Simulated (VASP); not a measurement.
Input of a VASP 6.6.1 run:

File INCAR:

```
SYSTEM = CdSe
ALGO = Normal
EDIFF = 1E-6
ENCUT = 500
GGA = CA
GGA_COMPAT = .FALSE.
ISIF = 2
ISMEAR = -1
LASPH = .TRUE.
LCHARG = .TRUE.
LELF = .TRUE.
LREAL = .FALSE.
LVHAR = .TRUE.
LWAVE = .FALSE.
NBANDS = 16
NELM = 120
PREC = Accurate
SIGMA = 0.05
```

Contents of KPOINTS:

```
k-points
0
G
  12 12 12
  0 0 0
```

POSCAR

```
CdSe
1.0
    0.0000000000      2.8347503800      2.8347503800
    2.8347503800      0.0000000000      2.8347503800
    2.8347503800      2.8347503800      0.0000000000
Cd Se
1 1
Direct
    0.0000000000      0.0000000000      0.0000000000
    0.2500000000      0.2500000000      0.2500000000
```

Potentials or basis: VASP PAW LDA potentials, release 64 (Cd, Se).

The run is started by

```sh
$ cat potpaw_LDA.64/Cd/POTCAR potpaw_LDA.64/Se/POTCAR > POTCAR
$ mpirun -np 1 vasp_std > vasp.out
```

(1) Estimate the pressure.

(2) Estimate the band gap on the k mesh.

## Answers

(1) 16.2 GPa.

(2) 0.78 eV.

Caveat: the cell stands under pressure; semilocal functionals underestimate gaps, and a narrow one can read as zero.

Timing: the LDA single point behind this (2 atoms in its input) took 38 s (wall time) on one MPI rank of Intel Xeon 8481C. The host was shared with other jobs.
